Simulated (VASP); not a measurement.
# HC8 in VASP: single point with PBE+D3(BJ)

Aim: the single point of HC8 with PBE+D3(BJ).

Everything below comes from runs of VASP 6.6.1. Logs are shortened: lines on timing, memory, paths and dates and some standing lists are left out, and cuts for length are marked.

## (1) The cell of the first run

The cell holds a slab with vacuum, 9 atoms: a = 4.931 Å, b = 4.931 Å, c = 15.500 Å, α = 90.00°, β = 90.00°, γ = 120.00°.

## (2) Single point, PBE+D3(BJ), collinear spin

INCAR

```
PREC = Accurate ; ENCUT = 520
EDIFF = 1E-6 ; ISMEAR = 0
SIGMA = 0.1 ; LREAL = F
LASPH = T ; NELM = 150
ALGO = Normal ; ISIF = 2
LWAVE = F ; LCHARG = T
ISPIN = 2 ; MAGMOM = 0 0 0 0 0 0 0 0 1
LORBIT = 11 ; LDIPOL = T
IDIPOL = 3 ; DIPOL = 0.5 0.5 0.267
GGA = PE ; IVDW = 12
LELF = T ; LVHAR = T
LVACPOTAV = T ; NBANDS = 30
```

KPOINTS

```
regular mesh
0
Gamma
  6 6 1
```

POSCAR

```
HC8
1.0
    4.9313048819      0.0000000000      0.0000000000
   -2.4656524409      4.2706353015      0.0000000000
    0.0000000000      0.0000000000     15.5000331942
C H
8 1
Direct
    0.3333333333      0.1666666667      0.2580661050
    0.3333333333      0.6666666667      0.2580661050
    0.8333333333      0.1666666667      0.2580661050
    0.8333333333      0.6666666667      0.2580661050
    0.1666666667      0.3333333333      0.2580639635
    0.1666666667      0.8333333333      0.2580639635
    0.6666666667      0.3333333333      0.2580639635
    0.6666666667      0.8333333333      0.2580639635
    0.3333333333      0.1666666667      0.3341434318
```

Potentials or basis: VASP PAW PBE potentials, release 64 (C, H).

Launch:

```
cat potpaw_PBE.64/C/POTCAR potpaw_PBE.64/H/POTCAR > POTCAR
mpirun -np 1 vasp_std > vasp.out
```

OUTCAR:

```text
PREC = Accurate
   ENCUT = 520
   EDIFF = 1E-6
   ISMEAR = 0
   LREAL = F
   LASPH = T
   NELM = 150
   ISIF = 2
   ISPIN = 2
   LORBIT = 11
   GGA = PE
   IVDW = 12
 IVDW          = 12

 ion  position               nearest neighbor table
   1  0.333  0.167  0.258-   9 1.18   5 1.42   6 1.42   7 1.42
   2  0.333  0.667  0.258-   6 1.42   5 1.42   8 1.42
   3  0.833  0.167  0.258-   7 1.42   8 1.42   5 1.42
   4  0.833  0.667  0.258-   8 1.42   7 1.42   6 1.42
   5  0.167  0.333  0.258-   1 1.42   2 1.42   3 1.42
   6  0.167  0.833  0.258-   2 1.42   1 1.42   4 1.42
   7  0.667  0.333  0.258-   3 1.42   4 1.42   1 1.42
   8  0.667  0.833  0.258-   4 1.42   3 1.42   2 1.42
   9  0.333  0.167  0.334-   1 1.18

  LATTYP: Found a hexagonal cell.
 ALAT       =     4.9313048819
 C/A-ratio  =     3.1431910144

  Lattice vectors:

 A1 = (   4.9313048819,   0.0000000000,   0.0000000000)
 A2 = (  -2.4656524409,   4.2706353015,   0.0000000000)
 A3 = (   0.0000000000,   0.0000000000,  15.5000331942)

Analysis of symmetry for initial positions (statically):
=====================================================================
 Subroutine PRICEL returns:
 Original cell was already a primitive cell.

 Routine SETGRP: Setting up the symmetry group for a
 hexagonal supercell.

 Subroutine GETGRP returns: Found  6 space group operations
 (whereof  2 operations were pure point group operations)
 out of a pool of 24 trial point group operations.

The static configuration has the point symmetry C_1h.
 The point group associated with its full space group is C_3v.

Analysis of symmetry for dynamics (positions and initial velocities):
=====================================================================
 Subroutine PRICEL returns:
 Original cell was already a primitive cell.

 Routine SETGRP: Setting up the symmetry group for a
 hexagonal supercell.

 Subroutine GETGRP returns: Found  6 space group operations
 (whereof  2 operations were pure point group operations)
 out of a pool of 24 trial point group operations.

The dynamic configuration has the point symmetry C_1h.
 The point group associated with its full space group is C_3v.

Analysis of structural, dynamic, and magnetic symmetry:
=====================================================================
 Subroutine PRICEL returns:
 Original cell was already a primitive cell.

 Routine SETGRP: Setting up the symmetry group for a
 hexagonal supercell.

 Subroutine GETGRP returns: Found  6 space group operations
 (whereof  2 operations were pure point group operations)
 out of a pool of 24 trial point group operations.

The overall configuration has the point symmetry C_1h.
 The point group associated with its full space group is C_3v.

 Subroutine INISYM returns: Found  6 space group operations
 (whereof  2 operations are pure point group operations),
 and found     1 'primitive' translations

----------------------------------------------------------------------------------------

                                     Primitive cell

  volume of cell :     326.4277

  direct lattice vectors                    reciprocal lattice vectors
     4.931304882  0.000000000  0.000000000     0.202786083  0.117078599  0.000000000
    -2.465652441  4.270635301  0.000000000     0.000000000  0.234157199  0.000000000
     0.000000000  0.000000000 15.500033194     0.000000000  0.000000000  0.064515991

  length of vectors
     4.931304882  4.931304882 15.500033194     0.234157199  0.234157199  0.064515991

  position of ions in fractional coordinates (direct lattice)
     0.333333333  0.166666667  0.258066105
     0.333333333  0.666666667  0.258066105
     0.833333333  0.166666667  0.258066105
     0.833333333  0.666666667  0.258066105
     0.166666667  0.333333333  0.258063963
     0.166666667  0.833333333  0.258063963
     0.666666667  0.333333333  0.258063963
     0.666666667  0.833333333  0.258063963
     0.333333333  0.166666667  0.334143432

  ion indices of the primitive-cell ions
   primitive index   ion index
                 1           1
                 2           2
[... 50 lines left out ...]
   NGXF,Y,Z  is equivalent  to a cutoff of  26.97, 26.97, 25.74 a.u.
 SYSTEM =  unknown system
   PREC   = accura    normal or accurate (medium, high low for compatibility)
   ISTART =      0    job   : 0-new  1-cont  2-samecut
   ICHARG =      2    charge: 1-file 2-atom 10-const
   ISPIN  =      2    spin polarized calculation?
   LNONCOLLINEAR =      F non collinear calculations
   LSORBIT =      F    spin-orbit coupling
   LASPH  =      T    aspherical Exc in radial PAW
   ENCUT  =  520.0 eV  38.22 Ry    6.18 a.u.   9.17  9.17 28.82*2*pi/ulx,y,z
   NELM   =    150;   NELMIN=  2; NELMDL= -5     # of ELM steps
   EDIFF  = 0.1E-05   stopping-criterion for ELM
   LREAL  =      F    real-space projection
   EDIFFG = 0.1E-04   stopping-criterion for IOM
   NSW    =      0    number of steps for IOM
   IBRION =     -1    ionic relax: 0-MD 1-quasi-New 2-CG
   NFREE  =      0    steps in history (QN), initial steepest desc. (CG)
   ISIF   =      2    stress and relaxation
   ISYM   =      2    0-nonsym 1-usesym 2-fastsym
   POTIM  = 0.5000    time-step for ionic-motion
   TEBEG  =    0.0;   TEEND  =   0.0 temperature during run
   PSTRESS=    0.0 pullay stress
   NELECT =      33.0000    total number of electrons
   NUPDOWN=      -1.0000    fix difference up-down
   EMIN   =  10.00;   EMAX   =-10.00  energy-range for DOS
   EFERMI =   0.00;   METHOD = LEGACY
   ISMEAR =     0;   SIGMA  =   0.10  broadening in eV -4-tet -1-fermi 0-gaus
   EFERMI_NEDOS =   21; number of points for ismear=-14 and -15
   IALGO  =     38    algorithm
   IMIX   =      4    mixing-type and parameters
     AMIX     =   0.40;   BMIX     =  1.00
     AMIX_MAG =   1.60;   BMIX_MAG =  1.00
  volume/ion in A,a.u.               =      36.27       244.76
  Fermi-wavevector in a.u.,A,eV,Ry     =   0.762636  1.441173  7.913329  0.581613
  Thomas-Fermi vector in A             =   1.862141
   LORBIT       =     11    0 simple, 1 ext, 2 COOP (PROOUT), +10 PAW based schemes
   GGA     = PE    functional components
   LHFCALC =     F    Hartree Fock is set to
   AEXX    =    0.0000 exact exchange contribution
   IVDW    =    12    specifies the selected vdW correction
   LEPSILON=     F    determine dielectric tensor
   LRPA    =     F    only Hartree local field effects (RPA)
 spin polarized calculation
 Gauss-broadening in eV      SIGMA  =   0.10
  energy-cutoff  :      520.00
  volume of cell :      326.43
 maximum number of plane-waves:      8828
 NGX is ok and might be reduce to    40

 number of electron      32.9999996 magnetization       0.5038235

 dipolmoment           0.000000      0.000000     -0.084375 electrons x Angstroem

 Free energy of the ion-electron system (eV)
  ---------------------------------------------------
  ext. energy  EPLUGINS =         0.00000000
  ---------------------------------------------------
  free energy    TOTEN  =       -74.81599199 eV

  energy without entropy =      -74.80156775  energy(sigma->0) =      -74.80877987

 E-fermi :  -1.2975     XC(G=0):  -2.9223

 val. band max:       -1.3561477568   @ k =   0.0000   0.0000   0.0000
 cond. band min:      -1.2795374994   @ k =   0.3333   0.1667   0.0000
 fundamental gap:      0.0766102574
 Fermi energy:        -1.2974816153

 spin component 1

 k-point     1 :       0.0000    0.0000    0.0000
  band No.  band energies     occupation
      1     -21.8628      1.00000
      2     -17.1907      1.00000
      3     -16.3280      1.00000
      4     -16.3280      1.00000
      5     -15.3654      1.00000
      6     -15.3654      1.00000
[... 206 lines left out ...]
     27       4.6652      0.00000
     28       4.9244      0.00000
 Fermi energy:        -1.2974816153

 spin component 2

 k-point     1 :       0.0000    0.0000    0.0000
  band No.  band energies     occupation
      1     -21.7885      1.00000
      2     -17.1166      1.00000
      3     -16.2470      1.00000
      4     -16.2470      1.00000
      5     -15.3310      1.00000
      6     -15.3310      1.00000
[... 206 lines left out ...]
     27       4.8002      0.00000
     28       5.0336      0.00000
 [bands above 28 left out]

------------------------ aborting loop because EDIFF is reached ----------------------------------------

 Edisp (eV)   -0.75475

 E8    (eV) :    -0.2316

  FORCE on cell =-STRESS in cart. coord.  units (eV):
  Direction    XX          YY          ZZ          XY          YZ          ZX
  --------------------------------------------------------------------------------------
  -------------------------------------------------------------------------------------
  Total       5.32018     5.32018    -0.01469     0.00000     0.00000    -0.00000
  in kB      26.11257    26.11257    -0.07211     0.00000     0.00000    -0.00000
  external pressure =       17.38 kB  Pullay stress =        0.00 kB

 VOLUME and BASIS-vectors are now :
 -----------------------------------------------------------------------------
  energy-cutoff  :      520.00
  volume of cell :      326.43
      direct lattice vectors                 reciprocal lattice vectors
     4.931304882  0.000000000  0.000000000     0.202786083  0.117078599  0.000000000
    -2.465652441  4.270635301  0.000000000     0.000000000  0.234157199  0.000000000
     0.000000000  0.000000000 15.500033194     0.000000000  0.000000000  0.064515991

 POSITION                                       TOTAL-FORCE (eV/Angst)
 -----------------------------------------------------------------------------------
      1.23283      0.71177      4.00003         0.000000     -0.000000      3.524110
     -0.00000      2.84709      4.00003        -0.413998     -0.239022     -0.082311
      3.69848      0.71177      4.00003         0.000000      0.478044     -0.082311
      2.46565      2.84709      4.00003         0.413998     -0.239022     -0.082311
      0.00000      1.42355      4.00000        -2.481293      1.432575     -1.132800
     -1.23283      3.55886      4.00000        -0.000000     -2.865151     -1.132800
      2.46565      1.42355      4.00000         2.481293      1.432575     -1.132800
      1.23283      3.55886      4.00000         0.000000     -0.000000      0.079721
      1.23283      0.71177      5.17923        -0.000000     -0.000000      0.041501
 -----------------------------------------------------------------------------------
    total drift:                               -0.000000      0.000000     -0.000246

  FREE ENERGIE OF THE ION-ELECTRON SYSTEM (eV)
  ---------------------------------------------------
  free  energy   TOTEN  =       -75.5707447683 eV

  energy  without entropy=      -75.5563205223  energy(sigma->0) =      -75.56353265

 vacuum level on the upper side and lower side of the slab         1.590         2.315

 total charge

# of ion       s       p       d       tot
------------------------------------------
    1        0.867   1.869   0.000   2.736
    2        0.859   1.790   0.000   2.649
    3        0.859   1.790   0.000   2.649
    4        0.859   1.790   0.000   2.649
    5        0.862   1.796   0.000   2.658
    6        0.862   1.796   0.000   2.658
    7        0.862   1.796   0.000   2.658
    8        0.859   1.800   0.000   2.659
    9        0.549   0.039   0.000   0.589
--------------------------------------------------
tot          7.439  14.465   0.000  21.904

 magnetization (x)

# of ion       s       p       d       tot
------------------------------------------
    1       -0.001  -0.006   0.000  -0.007
    2       -0.002  -0.010   0.000  -0.013
    3       -0.002  -0.010   0.000  -0.013
    4       -0.002  -0.010   0.000  -0.013
    5        0.004   0.059   0.000   0.063
    6        0.004   0.059   0.000   0.063
    7        0.004   0.059   0.000   0.063
    8        0.004   0.077   0.000   0.081
    9        0.037   0.000   0.000   0.037
--------------------------------------------------
tot          0.046   0.215   0.000   0.262
```

It took 3.1 min on 1 thread of Intel Xeon 8481C, shared host; peak memory 0.63 GiB.

Results:

* Free energy: -75.5707 eV
* Largest force: 3.524 eV/Å
* Net moment: 0.50 μB per cell
* Site moments: C -0.01, +0.06, +0.08 (each value once); H +0.04 μB
* Valence electrons inside the program's atomic spheres: C 2.74, 2.65, 2.66 (each value once); H 0.59
* Dispersion energy per atom: -0.084 eV

Forces on the atoms (eV/Å):
```
C    0.000  0.000  3.524
C   -0.414 -0.239 -0.082
C    0.000  0.478 -0.082
C    0.414 -0.239 -0.082
C   -2.481  1.433 -1.133
C    0.000 -2.865 -1.133
C    2.481  1.433 -1.133
C    0.000  0.000  0.080
H    0.000  0.000  0.042
```

Caveat: a moment this small can come from the mesh or the smearing.
